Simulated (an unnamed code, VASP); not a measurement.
## AlAs: VASP beside the unnamed code

```
As Al
1.0
     0.00000    2.83040    2.83040
     2.83040    0.00000    2.83040
     2.83040    2.83040    0.00000
As Al
1 1
Cartesian
  4.2456 4.2456 4.2456
  0.0000 0.0000 0.0000
```

Alike in both runs: functional BLYP; k mesh 8 × 8 × 8; occupations fermi-dirac, width 0.05 eV; no spin polarisation.

```csv
,VASP,unnamed code
version,VASP 6.6.1,unnamed code
potentials or method,"VASP PAW PBE potentials, release 64 (As, Al), cutoff 500 eV","all-electron LAPW, scalar-relativistic"
task,single point,band structure
```

|  | VASP | unnamed code | unnamed code less VASP |
| --- | --- | --- | --- |
| gap on the k mesh at the Fermi level (eV) | 1.69 | 1.70 | +0.012 |
| least direct gap on the mesh (eV) | 2.11 | 2.07 | -0.044 |
| pressure (GPa) | 5.4 | 4.9 | -0.43 |

VASP's potentials were made for PBE, not for BLYP. The unnamed code ran all-electron here, and VASP with PAW potentials.

How long it took:

- unnamed code: 19 s of wall time on 1 thread of an Intel Xeon at 2.5 GHz (Skylake/Cascade Lake), started by `dft run input.yaml --threads 1 --pin off --max-ram 3072MiB --backend cpu --events-out ev --progress --plain --runs-dir out`.

Each time is that of a single run on a shared host, so it is rough. A time includes anything else that the run computed. The unnamed code was a development build. These times show the scale of the cost.
